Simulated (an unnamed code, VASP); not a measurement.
# HC12: VASP beside the unnamed code

```
C H
1.0
     4.88927    0.00000    0.00000
    -2.44463    6.77393    0.00000
     0.00000    0.00000   22.76841
C H
24 2
Cartesian
  1.2223 2.0604 4.0000
  0.0000 5.4473 4.0000
  3.6669 2.0604 4.0000
  2.4446 5.4473 4.0000
  0.0000 2.2089 4.6899
  -1.2223 5.5958 4.6899
  2.4446 2.2089 4.6899
  1.2223 5.5958 4.6899
  0.0000 2.5015 6.0706
  -1.2223 5.8884 6.0706
  2.4446 2.5015 6.0706
  1.2223 5.8884 6.0706
  1.2223 2.6576 6.7406
  0.0000 6.0446 6.7406
  3.6669 2.6576 6.7406
  2.4446 6.0446 6.7406
  1.2223 3.0017 8.1764
  0.0000 6.3887 8.1764
  3.6669 3.0017 8.1764
  2.4446 6.3887 8.1764
  0.0000 3.1526 8.7684
  -1.2223 6.5396 8.7684
  2.4446 3.1526 8.7684
  1.2223 6.5396 8.7684
  -1.0219 5.9841 9.8584
  -1.4228 7.0950 9.8584
```

Alike in both runs: task single point; functional LDA; k mesh 6 × 4 × 1; occupations gaussian, width 0.05 eV; no spin polarisation.

```csv
,VASP,unnamed code
version,VASP 6.6.1,unnamed code
potentials or method,"VASP PAW LDA potentials, release 64 (C, H), cutoff 520 eV","scalar-relativistic, plane waves, PAW"
valence electrons in the cell,98,98
```

```csv
,VASP,unnamed code,unnamed code less VASP
gap on the k mesh at the Fermi level (eV),none,none,-
rms of the force components (eV/Å),1.401,1.409,+0.0080
```

LDA's correlation is that of Perdew and Zunger in VASP and of Perdew and Wang (1992) in the unnamed code. Atom by atom the forces differ by 0.023 eV/Å (rms over components). A gap of «none» marks a metal or a gap that the smearing closes.

Cost of the runs:

- unnamed code: 89 s of wall time on 2 threads of an Arm Neoverse N1, started by `dft run input.yaml --threads 2 --pin off --max-ram 6144MiB --backend cpu --events-out ev --progress --plain --runs-dir out`.

Each time is that of a single run on a host shared with other jobs, which can slow it. A run may also have computed things that aren't shown. The unnamed code was a development build.
